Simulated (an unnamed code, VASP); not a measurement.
# NaC8 in VASP and in the unnamed code

Contents of INCAR:

```
ALGO     = Normal         # electronic algorithm
EDIFF    = 1E-6           # SCF threshold, eV
EDIFFG   = -0.01          # ionic threshold
ENCUT    = 600            # plane-wave cutoff, eV
GGA      = PE             # functional
IBRION   = 2              # ionic algorithm
ISIF     = 3              # what is computed and relaxed
ISMEAR   = 0              # smearing method
IVDW     = 12             # dispersion correction
LASPH    = True           # aspherical terms in the spheres
LCHARG   = False          # write CHGCAR
LREAL    = False          # projectors in reciprocal space
LWAVE    = False          # write WAVECAR
NELM     = 100            # most SCF steps
NSW      = 100            # ionic steps
PREC     = Accurate       # precision mode
SIGMA    = 0.1            # smearing width, eV
```

The input KPOINTS:

```
k-points
0
Gamma
  9 9 8
```

The input POSCAR:

```
NaC8
1.0
    4.9770354186      0.0000000000      0.0000000000
   -2.4885177093      4.3102391081      0.0000000000
    0.0000000000      0.0000000000      4.4733287909
Na C
1 8
Direct
    0.0000000000      0.0000000000      0.5000000000
    0.3346764184      0.1673382092      0.0000000000
    0.3333333333      0.6666666667      0.0000000000
    0.8326617908      0.1673382092      0.0000000000
    0.8326617908      0.6653235816      0.0000000000
    0.1673382092      0.3346764184      0.0000000000
    0.1673382092      0.8326617908      0.0000000000
    0.6666666667      0.3333333333      0.0000000000
    0.6653235816      0.8326617908      0.0000000000
```

Input for the unnamed code:

```yaml
crystal:
  lattice:
    - [4.9770354186, 0.0, 0.0]
    - [-2.4885177093, 4.3102391081, 0.0]
    - [0.0, 0.0, 4.4733287909]
  atoms:
    - { symbol: Na, position: [0.0, 0.0, 0.5] }
    - { symbol: C, position: [0.3346764184, 0.1673382092, 0.0] }
    - { symbol: C, position: [0.3333333333, 0.6666666667, 0.0] }
    - { symbol: C, position: [0.8326617908, 0.1673382092, 0.0] }
    - { symbol: C, position: [0.8326617908, 0.6653235816, 0.0] }
    - { symbol: C, position: [0.1673382092, 0.3346764184, 0.0] }
    - { symbol: C, position: [0.1673382092, 0.8326617908, 0.0] }
    - { symbol: C, position: [0.6666666667, 0.3333333333, 0.0] }
    - { symbol: C, position: [0.6653235816, 0.8326617908, 0.0] }
basis:
  ecutwfc: 420
kpoints:
  mp_grid: { grid: [9, 9, 8] }
hamiltonian:
  xc: pbe
  dispersion: d3bj
scf:
  occupations: { method: gaussian, width: 0.1 }
output:
  forces: true
  stress: true
  eigenvalues: true
  write_density: true
  write_potential: true
  elf: true
  volumetric_format: npy
relax:
  adjacent_minimum: "off"
  f_tol: 0.01
  max_steps: 80
  cell: { stress_tol: 0.05 }
```

Alike in both runs: task relaxation of cell and atoms; functional PBE; dispersion D3(BJ); k mesh 9 × 9 × 8; occupations gaussian, width 0.1 eV; no spin polarisation.

|  | VASP | unnamed code |
| --- | --- | --- |
| version | VASP 6.6.1 | unnamed code |
| potentials or method | VASP PAW PBE potentials, release 64 (Na_pv, C) | scalar-relativistic, plane waves, PAW |
| plane-wave cutoff (eV) | 600 | 420 |
| valence electrons in the cell | 39 | 41 |

|  | VASP | unnamed code | unnamed code less VASP |
| --- | --- | --- | --- |
| gap on the k mesh at the Fermi level, each at its own relaxed structure (eV) | none | none | - |
| relaxed volume (Å³/atom) | 10.65 | 10.69 | +0.042 |
| relaxed length of the cell vector where the two differ most in proportion (Å) | 4.470 | 4.486 | +0.0155 |

A gap of «none» marks a metal or a gap that the smearing closes. VASP's potentials hold 39 valence electrons a cell and the unnamed code's 41, so a difference there can come from the potentials and not from the codes.

How long it took:

- unnamed code: 51 s of wall time on 1 thread of an Arm Neoverse V2, started by `dft run input.yaml --threads 1 --pin off --max-ram 2048MiB --backend cpu --events-out ev --progress --plain --runs-dir out`.

Each time is that of a single run on a host shared with other jobs, which can slow it. The unnamed code's time covers its whole relaxation, of 5 steps. The unnamed code was a development build.
